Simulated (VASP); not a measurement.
Here is a VASP 6.6.1 calculation.

File INCAR:

```
SYSTEM = Ca2Si3N3
  PREC = Accurate
  ENCUT = 600
  EDIFF = 1E-6
  ISMEAR = 0
  SIGMA = 0.2
  LREAL = .False.
  LASPH = .True.
  NELM = 120
  ALGO = Normal
  ISIF = 2
  LWAVE = .False.
  LCHARG = .False.
  GGA = PE
  NBANDS = 34
  GGA_COMPAT = .False.
```

KPOINTS

```
Automatic mesh
0
Gamma
  4 4 2
  0 0 0
```

Contents of POSCAR:

```
Ca2Si3N3
1.0
    4.1064805515      0.0000000027      0.0000000000
   -2.0532402781      3.5563164764      0.0000000000
    0.0000000000      0.0000000000      8.8845297021
Ca Si N
2 3 3
Direct
    0.3333333333      0.6666666667      0.0000000000
    0.6666666667      0.3333333333      0.0000000000
    0.0000000000      0.0000000000      0.2099603271
    0.0000000000      0.0000000000      0.7900396729
    0.0000000000      0.0000000000      0.5000000000
    0.3333333333      0.6666666667      0.5000000000
    0.6666666667      0.3333333333      0.5000000000
    0.0000000000      0.0000000000      0.0000000000
```

Potentials or basis: VASP PAW PBE potentials, release 64 (Ca_sv, Si, N).

The run is started by

```bash
$ cat potpaw_PBE.64/Ca_sv/POTCAR potpaw_PBE.64/Si/POTCAR potpaw_PBE.64/N/POTCAR > POTCAR
$ mpirun -np 1 vasp_std > vasp.out
```

Problem. Estimate the pressure.

Solution. 0.5 GPa.

Problem. Estimate the largest force.

Solution. 0.050 eV/Å.

Problem. What does it give for the band gap on the k mesh?

Solution. Zero (an odd number of electrons rules out a gap without spin polarisation).

Stress tensor (GPa, compression positive):
```
0.63 0.00 0.00
0.00 0.63 0.00
0.00 0.00 0.23
```

Caveat: the k points lie up to 0.44 Å⁻¹ apart, too coarse for converged energies and pressures of a metal; an odd number of electrons without spin polarisation forces a metal; a magnetic or distorted state may lie lower.

Cost: the PBE single point behind this (8 atoms in its input) took 84 s of wall time on one MPI rank of Intel Xeon 8481C. The host was shared, so the time is rough.
